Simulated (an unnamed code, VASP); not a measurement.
Ca2CuOsC6N6: VASP beside the unnamed code

```xyz
16
Lattice="0.0000 5.0720 5.0720 5.0720 0.0000 5.0720 5.0720 5.0720 0.0000" Properties=species:S:1:pos:R:3 pbc="T T T"
Ca    2.5360    2.5360    2.5360
Ca    7.6080    7.6080    7.6080
Cu    0.0000    0.0000    0.0000
Os    5.0720    5.0720    5.0720
C     1.9170    5.0720    5.0720
C     5.0720    1.9170    5.0720
C     5.0720    5.0720    1.9170
C     8.2270    5.0720    5.0720
C     5.0720    8.2270    5.0720
C     5.0720    5.0720    8.2270
N     3.0870    5.0720    5.0720
N     5.0720    3.0870    5.0720
N     5.0720    5.0720    3.0870
N     7.0570    5.0720    5.0720
N     5.0720    7.0570    5.0720
N     5.0720    5.0720    7.0570
```

Alike in both runs: task single point; functional PBE; k mesh 4 × 4 × 4; occupations gaussian, width 0.1 eV; collinear spin.

|  | VASP | unnamed code |
| --- | --- | --- |
| version | VASP 6.6.1 | unnamed code |
| potentials or method | VASP PAW PBE potentials, release 64 (Ca_sv, Cu, Os, C, N) | scalar-relativistic, plane waves, PAW |
| plane-wave cutoff (eV) | 520 | 420 |
| valence electrons in the cell | 93 | 109 |

|  | VASP | unnamed code | unnamed code less VASP |
| --- | --- | --- | --- |
| gap on the k mesh at the Fermi level (eV) | none | none | - |
| pressure (GPa) | 10.2 | 9.5 | -0.75 |
| rms of the force components (eV/Å) | 0.710 | 0.714 | +0.0040 |
| net moment per atom (μB) | 0.00 | 0.00 | 0.000 |

Atom by atom the forces differ by 0.142 eV/Å (rms over components). A gap of «none» marks a metal or a gap that the smearing closes. The functional is the same, so the differences come from potentials, cutoffs and numerics. VASP's potentials hold 93 valence electrons a cell and the unnamed code's 109, so a difference there can come from the potentials and not from the codes. The unnamed code's warnings: seeded moment not kept.

Neither program's run includes spin-orbit coupling. Noted on VASP's run: the standard files for N, O and F lose accuracy on very short bonds.

How long it took:

|  | VASP | unnamed code |
| --- | --- | --- |
| wall time | not given | 27 s |
| run on | 1 core | 1 thread |
| processor | virtual AMD Turin | Intel Xeon 6975P-C (Granite Rapids) |
| launch command | `mpirun -np 1 vasp_std > vasp.out` | `dft run input.yaml --threads 1 --pin off --max-ram 2560MiB --backend cpu --events-out ev --progress --plain --runs-dir out` |

Each run was timed once on a host shared with other jobs, which can slow it. A time includes anything else that the run computed. The unnamed code was a development build.
